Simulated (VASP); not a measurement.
# Al in VASP: single point with PBE+D3(BJ)

Aim: the single point of Al with PBE+D3(BJ).

All numbers are computed with VASP 6.6.1; they aren't measurements. Logs are shortened: lines on timing, memory, paths and dates and some standing lists are left out, and cuts for length are marked.

### Step 1. The cell of the first run

The cell holds a slab with vacuum, 4 atoms: a = 2.974 Å, b = 2.974 Å, c = 27.709 Å, α = 90.00°, β = 90.00°, γ = 120.00°.

### Step 2. Single point, PBE+D3(BJ)

File INCAR:

```
SYSTEM = Al
ALGO = Normal
DIPOL = 0.5 0.5 0.655
EDIFF = 1E-6
ENCUT = 400
GGA = PE
GGA_COMPAT = .False.
IDIPOL = 3
ISIF = 2
ISMEAR = 1
IVDW = 12
LASPH = .True.
LCHARG = .False.
LDIPOL = .True.
LREAL = .False.
LWAVE = .False.
NBANDS = 14
NELM = 120
NELMDL = -8
PREC = Accurate
SIGMA = 0.1
```

File KPOINTS:

```
k-points
0
Gamma
  15 15 1
  0 0 0
```

File POSCAR:

```
Al
1.0
    2.9737103890      0.0000000288      0.0000000000
   -1.4868552195      2.5753087260      0.0000000000
    0.0000000000      0.0000000000     27.7088932707
Al
4
Direct
    0.3333333333      0.6666666667      0.5356883211
    1.0000000000      0.0000000000      0.6140000468
    0.6666666667      0.3333333333      0.6938910146
    0.3333333333      0.6666666667      0.7754872742
```

Potentials or basis: VASP PAW PBE potentials, release 64 (Al).

Launch:

```console
$ cat potpaw_PBE.64/Al/POTCAR > POTCAR
$ mpirun -np 1 vasp_std > vasp.out
```

OUTCAR:

```text
SYSTEM = Al
   EDIFF = 1E-6
   ENCUT = 400
   GGA = PE
   ISIF = 2
   ISMEAR = 1
   IVDW = 12
   LASPH = .True.
   LREAL = .False.
   NELM = 120
   NELMDL = -8
   PREC = Accurate
 IVDW          = 12

 ion  position               nearest neighbor table
   1  0.333  0.667  0.536-   2 2.77   2 2.77   2 2.77
   2  0.000  0.000  0.614-   1 2.77   1 2.77   1 2.77   3 2.80   3 2.80   3 2.80
   3  0.667  0.333  0.694-   2 2.80   2 2.80   2 2.80   4 2.84   4 2.84   4 2.84
   4  0.333  0.667  0.775-   3 2.84   3 2.84   3 2.84

  LATTYP: Found a hexagonal cell.
 ALAT       =     2.9737103890
 C/A-ratio  =     9.3179528757

  Lattice vectors:

 A1 = (   2.9737103890,   0.0000000288,   0.0000000000)
 A2 = (  -1.4868552195,   2.5753087260,   0.0000000000)
 A3 = (   0.0000000000,   0.0000000000,  27.7088932707)

Analysis of symmetry for initial positions (statically):
=====================================================================
 Subroutine PRICEL returns:
 Original cell was already a primitive cell.

 Routine SETGRP: Setting up the symmetry group for a
 hexagonal supercell.

 Subroutine GETGRP returns: Found  6 space group operations
 (whereof  6 operations were pure point group operations)
 out of a pool of 24 trial point group operations.

The static configuration has the point symmetry C_3v.

Analysis of symmetry for dynamics (positions and initial velocities):
=====================================================================
 Subroutine PRICEL returns:
 Original cell was already a primitive cell.

 Routine SETGRP: Setting up the symmetry group for a
 hexagonal supercell.

 Subroutine GETGRP returns: Found  6 space group operations
 (whereof  6 operations were pure point group operations)
 out of a pool of 24 trial point group operations.

The dynamic configuration has the point symmetry C_3v.

 Subroutine INISYM returns: Found  6 space group operations
 (whereof  6 operations are pure point group operations),
 and found     1 'primitive' translations

----------------------------------------------------------------------------------------

                                     Primitive cell

  volume of cell :     212.2009

  direct lattice vectors                    reciprocal lattice vectors
     2.973710389  0.000000029  0.000000000     0.336280224  0.194151482  0.000000000
    -1.486855219  2.575308726  0.000000000    -0.000000004  0.388302957  0.000000000
     0.000000000  0.000000000 27.708893271     0.000000000  0.000000000  0.036089496

  length of vectors
     2.973710389  2.973710389 27.708893271     0.388302957  0.388302957  0.036089496

  position of ions in fractional coordinates (direct lattice)
     0.333333333  0.666666667  0.535688321
     0.000000000  0.000000000  0.614000047
     0.666666667  0.333333333  0.693891015
     0.333333333  0.666666667  0.775487274

  ion indices of the primitive-cell ions
   primitive index   ion index
                 1           1
                 2           2
                 3           3
                 4           4

----------------------------------------------------------------------------------------

 KPOINTS: k-points

Automatic generation of k-mesh.
 Grid dimensions read from file:
 generate k-points for:   15   15    1

 Generating k-lattice:

  Cartesian coordinates                     Fractional coordinates (reciprocal lattice)
     0.022418682  0.012943432  0.000000000     0.066666667 -0.000000000  0.000000000
    -0.000000000  0.025886864  0.000000000     0.000000000  0.066666667  0.000000000
     0.000000000  0.000000000  0.036089496     0.000000000  0.000000000  1.000000000

  Length of vectors
     0.025886864  0.025886864  0.036089496

  Shift w.r.t. Gamma in fractional coordinates (k-lattice)
     0.000000000  0.000000000  0.000000000

 Subroutine IBZKPT returns following result:
 ===========================================

 Found     27 irreducible k-points:

 Following reciprocal coordinates:
            Coordinates               Weight
  0.000000  0.000000  0.000000      1.000000
  0.066667 -0.000000  0.000000      6.000000
  0.133333  0.000000  0.000000      6.000000
  0.200000  0.000000  0.000000      6.000000
  0.266667  0.000000  0.000000      6.000000
  0.333333 -0.000000  0.000000      6.000000
[... 16 lines left out ...]
  0.333333  0.200000  0.000000     12.000000
  0.400000  0.200000  0.000000      6.000000
 [... further k-points ...]
   k-points           NKPTS =     27   k-points in BZ     NKDIM =     27   number of bands    NBANDS=     14
   number of dos      NEDOS =    301   number of ions     NIONS =      4
   total plane-waves  NPLWV =  76800
   dimension x,y,z NGX =    20 NGY =   20 NGZ =  192
   dimension x,y,z NGXF=    40 NGYF=   40 NGZF=  384
   ions per type =               4
   NGX,Y,Z   is equivalent  to a cutoff of  11.18, 11.18, 11.52 a.u.
   NGXF,Y,Z  is equivalent  to a cutoff of  22.36, 22.36, 23.04 a.u.
 SYSTEM =  Al
   PREC   = accura    normal or accurate (medium, high low for compatibility)
   ISTART =      0    job   : 0-new  1-cont  2-samecut
   ICHARG =      2    charge: 1-file 2-atom 10-const
   ISPIN  =      1    spin polarized calculation?
   LNONCOLLINEAR =      F non collinear calculations
   LSORBIT =      F    spin-orbit coupling
   LASPH  =      T    aspherical Exc in radial PAW
   ENCUT  =  400.0 eV  29.40 Ry    5.42 a.u.   4.85  4.85 45.19*2*pi/ulx,y,z
   NELM   =    120;   NELMIN=  2; NELMDL= -8     # of ELM steps
   EDIFF  = 0.1E-05   stopping-criterion for ELM
   LREAL  =      F    real-space projection
   EDIFFG = 0.1E-04   stopping-criterion for IOM
   NSW    =      0    number of steps for IOM
   IBRION =     -1    ionic relax: 0-MD 1-quasi-New 2-CG
   NFREE  =      0    steps in history (QN), initial steepest desc. (CG)
   ISIF   =      2    stress and relaxation
   ISYM   =      2    0-nonsym 1-usesym 2-fastsym
   POTIM  = 0.5000    time-step for ionic-motion
   TEBEG  =    0.0;   TEEND  =   0.0 temperature during run
   PSTRESS=    0.0 pullay stress
   NELECT =      12.0000    total number of electrons
   NUPDOWN=      -1.0000    fix difference up-down
   EMIN   =  10.00;   EMAX   =-10.00  energy-range for DOS
   EFERMI =   0.00;   METHOD = LEGACY
   ISMEAR =     1;   SIGMA  =   0.10  broadening in eV -4-tet -1-fermi 0-gaus
   EFERMI_NEDOS =   21; number of points for ismear=-14 and -15
   IALGO  =     38    algorithm
   IMIX   =      4    mixing-type and parameters
     AMIX     =   0.40;   BMIX     =  1.00
     AMIX_MAG =   1.60;   BMIX_MAG =  1.00
  volume/ion in A,a.u.               =      53.05       358.00
  Fermi-wavevector in a.u.,A,eV,Ry     =   0.628376  1.187458  5.372346  0.394856
  Thomas-Fermi vector in A             =   1.690299
   LORBIT       =      0    0 simple, 1 ext, 2 COOP (PROOUT), +10 PAW based schemes
   GGA     = PE    functional components
   LHFCALC =     F    Hartree Fock is set to
   AEXX    =    0.0000 exact exchange contribution
   IVDW    =    12    specifies the selected vdW correction
   LEPSILON=     F    determine dielectric tensor
   LRPA    =     F    only Hartree local field effects (RPA)
 non-spin polarized calculation
 Methfessel and Paxton  Order N= 1 SIGMA  =   0.10
  energy-cutoff  :      400.00
  volume of cell :      212.20
 maximum number of plane-waves:      3921
 NGX is ok and might be reduce to    20

 dipolmoment           0.000000      0.000000      0.061435 electrons x Angstroem

 number of electron      12.0000000 magnetization

 dipolmoment           0.000000      0.000000     -0.001930 electrons x Angstroem

 Free energy of the ion-electron system (eV)
  ---------------------------------------------------
  ext. energy  EPLUGINS =         0.00000000
  ---------------------------------------------------
  free energy    TOTEN  =       -14.05871854 eV

  energy without entropy =      -14.06074599  energy(sigma->0) =      -14.05939436

 E-fermi :  -0.2788     XC(G=0):  -3.9102

 val. band max:       -0.3516306133   @ k =   0.4000   0.1333   0.0000
 cond. band min:      -0.2622281395   @ k =   0.3333   0.2000   0.0000
 fundamental gap:      0.0894024738
 Fermi energy:        -0.2788019982

 k-point     1 :       0.0000    0.0000    0.0000
  band No.  band energies     occupation
      1     -10.8009      2.00000
      2      -9.6271      2.00000
      3      -7.8213      2.00000
      4      -5.3386      2.00000
      5      -3.0153      2.00000
      6       0.1107     -0.00000
      7       2.4828      0.00000
      8       3.5619      0.00000
      9       3.8161      0.00000
     10       4.6260      0.00000
     11       4.7519      0.00000
     12       6.2653      0.00000
     13       6.3711      0.00000
     14       8.4184      0.00000

 k-point     2 :       0.0667   -0.0000    0.0000
  band No.  band energies     occupation
      1     -10.7020      2.00000
      2      -9.5288      2.00000
      3      -7.7238      2.00000
      4      -5.2412      2.00000
      5      -2.9229      2.00000
      6       0.2026     -0.00000
      7       2.5751      0.00000
      8       3.6593      0.00000
      9       3.9155      0.00000
     10       4.7191      0.00000
     11       4.8487      0.00000
     12       6.3496      0.00000
     13       6.4525      0.00000
     14       7.4747      0.00000
[... 343 lines left out ...]
      1      -6.0317      2.00000
      2      -4.8938      2.00000
      3      -3.2255      2.00000
      4      -3.1438      2.00000
      5      -2.0428      2.00000
      6      -0.7470      2.00000
      7      -0.3524      1.94341
      8      -0.2622      0.72371
      9       0.8382     -0.00000
     10       1.5889     -0.00000
     11       2.2109      0.00000
     12       2.6783      0.00000
     13       4.3538      0.00000
     14       4.6799      0.00000

 k-point    24 :       0.4000    0.2000    0.0000
  band No.  band energies     occupation
      1      -4.7097      2.00000
      2      -4.6896      2.00000
      3      -3.6327      2.00000
      4      -3.5344      2.00000
      5      -2.0181      2.00000
      6      -1.5390      2.00000
      7      -0.5405      2.00135
      8       0.2400     -0.00000
      9       0.9607     -0.00000
     10       1.0092     -0.00000
     11       2.3654      0.00000
     12       2.7748      0.00000
     13       3.1936      0.00000
     14       4.8137      0.00000

 [... further k-points ...]

------------------------ aborting loop because EDIFF is reached ----------------------------------------

 vacuum level on the upper side and lower side of the slab       (xc-potential included)        -0.225        -0.181

 Edisp (eV)   -0.96788

 E8    (eV) :    -0.4487

  FORCE on cell =-STRESS in cart. coord.  units (eV):
  Direction    XX          YY          ZZ          XY          YZ          ZX
  --------------------------------------------------------------------------------------
  -------------------------------------------------------------------------------------
  Total      -3.65308    -3.65308     0.35617     0.00000    -0.00000    -0.00000
  in kB     -27.58184   -27.58184     2.68916     0.00000    -0.00000    -0.00000
  external pressure =      -17.49 kB  Pullay stress =        0.00 kB

 VOLUME and BASIS-vectors are now :
 -----------------------------------------------------------------------------
  energy-cutoff  :      400.00
  volume of cell :      212.20
      direct lattice vectors                 reciprocal lattice vectors
     2.973710389  0.000000029  0.000000000     0.336280224  0.194151482  0.000000000
    -1.486855219  2.575308726  0.000000000    -0.000000004  0.388302957  0.000000000
     0.000000000  0.000000000 27.708893271     0.000000000  0.000000000  0.036089496

 POSITION                                       TOTAL-FORCE (eV/Angst)
 -----------------------------------------------------------------------------------
     -0.00000      1.71687     14.84333         0.000000     -0.000000     -0.250596
      0.00000      0.00000     17.01326         0.000000     -0.000000      0.267028
      1.48686      0.85844     19.22695        -0.000000     -0.000000      0.045431
     -0.00000      1.71687     21.48789        -0.000000      0.000000     -0.061863
 -----------------------------------------------------------------------------------
    total drift:                                0.000000     -0.000000      0.000016

  FREE ENERGIE OF THE ION-ELECTRON SYSTEM (eV)
  ---------------------------------------------------
  free  energy   TOTEN  =       -15.0265982175 eV

  energy  without entropy=      -15.0286256664  energy(sigma->0) =      -15.02727403

 vacuum level on the upper side and lower side of the slab         3.658         3.701
```

Run time: 2.2 min. Hardware: 1 thread of Intel Xeon 8481C, shared host; peak memory 0.27 GiB.

What came out:

```yaml
Free_energy: -15.0266 eV
Largest_force: 0.267 eV/Å
Band_gap_on_the_k_mesh: zero (bands 6 and 7 overlap by 2.12 eV)
Dispersion_energy_per_atom: -0.242 eV
```

Forces on the atoms (eV/Å):
```
Al   0.000  0.000 -0.251
Al   0.000  0.000  0.267
Al   0.000  0.000  0.045
Al   0.000  0.000 -0.062
```

Levels at points of the mesh, in eV from the Fermi level:
```csv
k point,band 2,band 3,band 4,band 5,band 6,band 7,band 8,band 9,band 10,band 11
"(0.00, 0.00, 0.00)",-9.35,-7.54,-5.06,-2.74,0.39,2.76,3.84,4.09,4.90,5.03
```

The gap in the log of VASP goes by the Fermi energy; the results here count the filled bands.